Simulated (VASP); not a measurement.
# K3CS (Pm-3m) in VASP: single point with revPBE+D3(BJ)

Aim: the single point of K3CS with revPBE+D3(BJ).

All numbers are computed with VASP 6.6.1; they aren't measurements. Logs are shortened: lines on timing, memory, paths and dates and some standing lists are left out, and cuts for length are marked.

## Step 1: The cell of the first run

The structure is cubic, space group Pm-3m (No. 221). The conventional cell has a = 5.927 Å, b = 5.927 Å, c = 5.927 Å, α = 90.00°, β = 90.00°, γ = 90.00°. Within 5.5 Å of C (site symmetry m-3m) lie 12 K at 4.19 Å and 8 S at 5.13 Å. S (site symmetry m-3m) has 6 K at 2.96 Å within 3.9 Å. K (site symmetry 4/mmm) has 2 S at 2.96 Å within 3.9 Å.

## Step 2: Single point, revPBE+D3(BJ)

INCAR

```
SYSTEM = K3CS
PREC = Accurate ; ENCUT = 600
EDIFF = 1E-6 ; ISMEAR = -1
SIGMA = 0.05 ; LREAL = .False.
LASPH = .True. ; NELM = 120
ALGO = Normal ; ISIF = 2
LWAVE = .False. ; LCHARG = .False.
GGA = RE ; IVDW = 12
NBANDS = 26 ; GGA_COMPAT = .False.
```

KPOINTS

```
Automatic mesh
0
Gamma
  5 5 5
  0 0 0
```

POSCAR

```
K3CS
1.0
    5.9271402821      0.0000000000      0.0000000000
    0.0000000000      5.9271402821      0.0000000000
    0.0000000000      0.0000000000      5.9271402821
C S K
1 1 3
Direct
    0.0000000000      0.0000000000      0.0000000000
    0.5000000000      0.5000000000      0.5000000000
    0.5000000000      0.5000000000      0.0000000000
    0.0000000000      0.5000000000      0.5000000000
    0.5000000000      0.0000000000      0.5000000000
```

Potentials or basis: VASP PAW PBE potentials, release 64 (C, S, K_sv).

The run is started by

```sh
cat potpaw_PBE.64/C/POTCAR potpaw_PBE.64/S/POTCAR potpaw_PBE.64/K_sv/POTCAR > POTCAR
mpirun -np 1 vasp_std > vasp.out
```

OUTCAR:

```text
SYSTEM = K3CS
   PREC = Accurate
   ENCUT = 600
   EDIFF = 1E-6
   ISMEAR = -1
   LREAL = .False.
   LASPH = .True.
   NELM = 120
   ISIF = 2
   GGA = RE
   IVDW = 12
 IVDW          = 12

 ion  position               nearest neighbor table
   1  0.000  0.000  0.000-
   2  0.500  0.500  0.500-   3 2.96   4 2.96   5 2.96   3 2.96   5 2.96   4 2.96
   3  0.500  0.500  0.000-   2 2.96   2 2.96
   4  0.000  0.500  0.500-   2 2.96   2 2.96
   5  0.500  0.000  0.500-   2 2.96   2 2.96

  LATTYP: Found a simple cubic cell.
 ALAT       =     5.9271402821

  Lattice vectors:

 A1 = (   5.9271402821,   0.0000000000,   0.0000000000)
 A2 = (   0.0000000000,   5.9271402821,   0.0000000000)
 A3 = (   0.0000000000,   0.0000000000,   5.9271402821)

Analysis of symmetry for initial positions (statically):
=====================================================================
 Subroutine PRICEL returns:
 Original cell was already a primitive cell.

 Routine SETGRP: Setting up the symmetry group for a
 simple cubic supercell.

 Subroutine GETGRP returns: Found 48 space group operations
 (whereof 48 operations were pure point group operations)
 out of a pool of 48 trial point group operations.

The static configuration has the point symmetry O_h .

Analysis of symmetry for dynamics (positions and initial velocities):
=====================================================================
 Subroutine PRICEL returns:
 Original cell was already a primitive cell.

 Routine SETGRP: Setting up the symmetry group for a
 simple cubic supercell.

 Subroutine GETGRP returns: Found 48 space group operations
 (whereof 48 operations were pure point group operations)
 out of a pool of 48 trial point group operations.

The dynamic configuration has the point symmetry O_h .

 Subroutine INISYM returns: Found 48 space group operations
 (whereof 48 operations are pure point group operations),
 and found     1 'primitive' translations

----------------------------------------------------------------------------------------

                                     Primitive cell

  volume of cell :     208.2263

  direct lattice vectors                    reciprocal lattice vectors
[... 75 lines left out ...]
   LASPH  =      T    aspherical Exc in radial PAW
   ENCUT  =  600.0 eV  44.10 Ry    6.64 a.u.  11.84 11.84 11.84*2*pi/ulx,y,z
   NELM   =    120;   NELMIN=  2; NELMDL= -5     # of ELM steps
   EDIFF  = 0.1E-05   stopping-criterion for ELM
   LREAL  =      F    real-space projection
   EDIFFG = 0.1E-04   stopping-criterion for IOM
   NSW    =      0    number of steps for IOM
   IBRION =     -1    ionic relax: 0-MD 1-quasi-New 2-CG
   NFREE  =      0    steps in history (QN), initial steepest desc. (CG)
   ISIF   =      2    stress and relaxation
   ISYM   =      2    0-nonsym 1-usesym 2-fastsym
   POTIM  = 0.5000    time-step for ionic-motion
   TEBEG  =    0.0;   TEEND  =   0.0 temperature during run
   PSTRESS=    0.0 pullay stress
   NELECT =      37.0000    total number of electrons
   NUPDOWN=      -1.0000    fix difference up-down
   EMIN   =  10.00;   EMAX   =-10.00  energy-range for DOS
   EFERMI =   0.00;   METHOD = LEGACY
   ISMEAR =    -1;   SIGMA  =   0.05  broadening in eV -4-tet -1-fermi 0-gaus
   EFERMI_NEDOS =   21; number of points for ismear=-14 and -15
   IALGO  =     38    algorithm
   IMIX   =      4    mixing-type and parameters
     AMIX     =   0.40;   BMIX     =  1.00
     AMIX_MAG =   1.60;   BMIX_MAG =  1.00
  volume/ion in A,a.u.               =      41.65       281.04
  Fermi-wavevector in a.u.,A,eV,Ry     =   0.920372  1.739251 11.525293  0.847085
  Thomas-Fermi vector in A             =   2.045670
   LORBIT       =      0    0 simple, 1 ext, 2 COOP (PROOUT), +10 PAW based schemes
   GGA     = RE    functional components
   LHFCALC =     F    Hartree Fock is set to
   AEXX    =    0.0000 exact exchange contribution
   IVDW    =    12    specifies the selected vdW correction
   LEPSILON=     F    determine dielectric tensor
   LRPA    =     F    only Hartree local field effects (RPA)
 non-spin polarized calculation
  energy-cutoff  :      600.00
  volume of cell :      208.23
 maximum number of plane-waves:      6979
 NGX is ok and might be reduce to    48

 number of electron      36.9999999 magnetization

 Free energy of the ion-electron system (eV)
  ---------------------------------------------------
  ext. energy  EPLUGINS =         0.00000000
  ---------------------------------------------------
  free energy    TOTEN  =       -11.91878810 eV

  energy without entropy =      -11.78102716  energy(sigma->0) =      -11.84990763

 E-fermi :  -0.3721     XC(G=0):  -6.1398

 val. band max:       -0.4104333308   @ k =   0.2000   0.0000   0.0000
 cond. band min:      -0.3381425141   @ k =   0.4000   0.4000   0.2000
 fundamental gap:      0.0722908167
 Fermi energy:        -0.3721054692

 k-point     1 :       0.0000    0.0000    0.0000
  band No.  band energies     occupation
      1     -30.7342      2.00000
      2     -30.7146      2.00000
      3     -30.7146      2.00000
      4     -14.3112      2.00000
      5     -14.3112      2.00000
      6     -14.3112      2.00000
[... 279 lines left out ...]
     25       4.3169      0.00000
     26       4.3169      0.00000

------------------------ aborting loop because EDIFF is reached ----------------------------------------

 Edisp (eV)   -1.36989

 E8    (eV) :    -0.9845

  FORCE on cell =-STRESS in cart. coord.  units (eV):
  Direction    XX          YY          ZZ          XY          YZ          ZX
  --------------------------------------------------------------------------------------
  -------------------------------------------------------------------------------------
  Total      -0.03848    -0.03848    -0.03848     0.00000     0.00000    -0.00000
  in kB      -0.29611    -0.29611    -0.29611     0.00000     0.00000    -0.00000
  external pressure =       -0.30 kB  Pullay stress =        0.00 kB

 VOLUME and BASIS-vectors are now :
 -----------------------------------------------------------------------------
  energy-cutoff  :      600.00
  volume of cell :      208.23
      direct lattice vectors                 reciprocal lattice vectors
     5.927140282  0.000000000  0.000000000     0.168715426  0.000000000  0.000000000
     0.000000000  5.927140282  0.000000000     0.000000000  0.168715426  0.000000000
     0.000000000  0.000000000  5.927140282     0.000000000  0.000000000  0.168715426

 POSITION                                       TOTAL-FORCE (eV/Angst)
 -----------------------------------------------------------------------------------
      0.00000      0.00000      0.00000         0.000000      0.000000      0.000000
      2.96357      2.96357      2.96357         0.000000      0.000000      0.000000
      2.96357      2.96357      0.00000         0.000000      0.000000      0.000000
      0.00000      2.96357      2.96357         0.000000      0.000000      0.000000
      2.96357      0.00000      2.96357         0.000000      0.000000      0.000000
 -----------------------------------------------------------------------------------
    total drift:                                0.000000      0.000000     -0.000000

  FREE ENERGIE OF THE ION-ELECTRON SYSTEM (eV)
  ---------------------------------------------------
  free  energy   TOTEN  =       -13.2886793452 eV

  energy  without entropy=      -13.1509184023  energy(sigma->0) =      -13.21979887
```

stdout:

```text
POSCAR found type information on POSCAR C S K
 POSCAR found :  3 types and       5 ions
 scaLAPACK will be used
 -----------------------------------------------------------------------------
|                                                                             |
|                                                                             |
|     You enforced a specific xc type in the INCAR file but a different       |
|     I HOPE YOU KNOW WHAT YOU ARE DOING!                                     |
|                                                                             |
 -----------------------------------------------------------------------------

 LDA part: xc-table for (Slater+PW92), standard interpolation
 POSCAR, INCAR and KPOINTS ok, starting setup
 FFT: planning ... GRIDC
 FFT: planning ... GRID_SOFT
 FFT: planning ... GRID
 WAVECAR not read
 entering main loop
```

It took 56 s on 1 thread of Intel Xeon 8481C, shared host; peak memory 0.35 GiB.

Results:

* Free energy: -13.2887 eV
* Pressure: 0.0 GPa
* Band gap on the k mesh: zero (an odd number of electrons rules out a gap without spin polarisation)
* Dispersion energy per atom: -0.274 eV

Caveat: the PAW data sets were made with another functional, which shifts forces and pressure a little.

The gap in the log of VASP goes by the Fermi energy; the results here count the filled bands.